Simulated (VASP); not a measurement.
Set up this calculation in VASP 6.6.1, as the native input.

```
Task                               : single point
Functional                         : PBE0
Potentials or basis                : VASP PAW PBE potentials, release 64 (Zr_sv, Sn_d, O)
Cutoff                             : 520 eV
k mesh                             : 4 × 2 × 4
Occupations                        : gaussian, width 0.01 eV
Spin                               : no spin polarisation
Dipole correction                  : no
Grid for exact exchange (PRECFOCK) : Fast
Further INCAR settings             : ALGO = Normal; EDIFF = 1e-07; NBANDS = 63
Share of exact exchange            : 0.25
```

Crystal: ZrSn3O8.

```
Zr Sn O
1.0
     3.51608    0.00000    0.00000
     0.00000    7.23594    0.00000
     0.00000    0.00000    5.39494
Zr Sn O
1 3 8
Direct
  0.50000 0.00000 0.50325
  0.00000 0.75118 0.00598
  0.50000 0.50000 0.48906
  0.00000 0.24882 0.00598
  0.50000 0.74750 0.31938
  0.00000 0.00000 0.18557
  0.00000 0.00000 0.68331
  0.50000 0.75708 0.82061
  0.50000 0.25250 0.31938
  0.00000 0.50000 0.17298
  0.00000 0.50000 0.67389
  0.50000 0.24292 0.82061
```

The input as run:

POSCAR

```
ZrSn3O8
1.0
    3.5160841204      0.0000000000      0.0000000000
    0.0000000000      7.2359358107      0.0000000000
    0.0000000000      0.0000000000      5.3949402792
Zr Sn O
1 3 8
Direct
    0.5000000000      0.0000000000      0.5032473224
    0.0000000000      0.7511811372      0.0059805870
    0.5000000000      0.5000000000      0.4890558508
    0.0000000000      0.2488188628      0.0059805870
    0.5000000000      0.7475027508      0.3193830618
    0.0000000000      0.0000000000      0.1855729066
    0.0000000000      0.0000000000      0.6833097450
    0.5000000000      0.7570818901      0.8206092659
    0.5000000000      0.2524972492      0.3193830618
    0.0000000000      0.5000000000      0.1729769125
    0.0000000000      0.5000000000      0.6738914330
    0.5000000000      0.2429181099      0.8206092659
```

INCAR.step1

```
SYSTEM = ZrSn3O8
  PREC = Accurate
  ENCUT = 520
  EDIFF = 1E-5
  ISMEAR = 0
  SIGMA = 0.01
  LREAL = .False.
  LASPH = .True.
  NELM = 60
  ALGO = Normal
  ISIF = 2
  LWAVE = .True.
  LCHARG = .False.
  GGA = PE
  NBANDS = 63
  KPAR = 8
```

INCAR.step2

```
SYSTEM = ZrSn3O8
  PREC = Accurate
  ENCUT = 520
  EDIFF = 1E-7
  ISMEAR = 0
  SIGMA = 0.01
  LREAL = .False.
  LASPH = .True.
  NELM = 60
  ALGO = Normal
  ISIF = 2
  LWAVE = .False.
  LCHARG = .False.
  GGA = PE
  LHFCALC = .True.
  AEXX = 0.25
  PRECFOCK = Fast
  ISTART = 1
  NBANDS = 63
  KPAR = 8
```

KPOINTS

```
regular mesh
0
Gamma
  4 2 4
  0 0 0
```

Potentials or basis: VASP PAW PBE potentials, release 64 (Zr_sv, Sn_d, O).

Launch:

```bash
$ cat potpaw_PBE.64/Zr_sv/POTCAR potpaw_PBE.64/Sn_d/POTCAR potpaw_PBE.64/O/POTCAR > POTCAR
$ cp INCAR.step1 INCAR
$ mpirun -np 8 vasp_std > vasp.out
$ cp INCAR.step2 INCAR
$ mpirun -np 8 vasp_std > vasp.out
```

Results of the run:

| Quantity | Value |
| --- | --- |
| Pressure | -1.7 GPa |
| Largest force | 0.113 eV/Å |
| Band gap on the k mesh | 4.01 eV (least direct gap 4.15 eV) |

Caveat: the k points lie up to 0.45 Å⁻¹ apart; the PAW data sets were made with another functional, which shifts forces and pressure a little; spin-orbit coupling is left out, which moves the levels of the heavy elements.

Run time: 32 min on 8 MPI ranks on Intel(R) Xeon(R) Platinum 8488C (Sapphire Rapids), with other jobs on the host, peak memory 0.43 GiB a rank.
